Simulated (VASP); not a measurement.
Write the native input for VASP 6.6.1 that does the following.

```
Task                   : single point
Functional             : PBE
Potentials or basis    : VASP PAW PBE potentials, release 64 (Si, C)
Cutoff                 : 600 eV
k mesh                 : 8 × 8 × 8
Occupations            : fermi-dirac, width 0.02 eV
Spin                   : no spin polarisation
Dipole correction      : no
Further INCAR settings : ALGO = Normal; EDIFF = 1e-06; NBANDS = 11
```

The structure of SiC lies in POSCAR:

```
SiC
1.0
    0.0000000000      2.1735078176      2.1735078176
    2.1735078176      0.0000000000      2.1735078176
    2.1735078176      2.1735078176      0.0000000000
Si C
1 1
Direct
    0.0000000000      0.0000000000      0.0000000000
    0.2500000000      0.2500000000      0.2500000000
```

One way to write it, as run:

INCAR

```
SYSTEM = SiC
ALGO     = Normal         ! electronic algorithm
EDIFF    = 1E-6           ! SCF threshold, eV
ENCUT    = 600            ! plane-wave cutoff, eV
GGA      = PE             ! functional
GGA_COMPAT= .FALSE.      
ISIF     = 2              ! what is computed and relaxed
ISMEAR   = -1             ! smearing method
LASPH    = .TRUE.         ! aspherical terms in the spheres
LCHARG   = .FALSE.        ! write CHGCAR
LREAL    = .FALSE.        ! projectors in reciprocal space
LWAVE    = .FALSE.        ! write WAVECAR
NBANDS   = 11             ! bands
NELM     = 120            ! most SCF steps
PREC     = Accurate       ! precision mode
SIGMA    = 0.02           ! smearing width, eV
```

KPOINTS

```
k-points
0
G
  8 8 8
  0 0 0
```

Potentials or basis: VASP PAW PBE potentials, release 64 (Si, C).

Run with:

```bash
$ cat potpaw_PBE.64/Si/POTCAR potpaw_PBE.64/C/POTCAR > POTCAR
$ mpirun -np 1 vasp_std > vasp.out
```

Results of the run:

- Pressure: 4.8 GPa
- Band gap on the k mesh: 1.35 eV (least direct gap 4.55 eV)

Caveat: the cell stands under pressure.

Run time: 4.1 s on 1 thread of Intel Xeon 8481C, with other jobs on the host, peak memory 0.15 GiB.
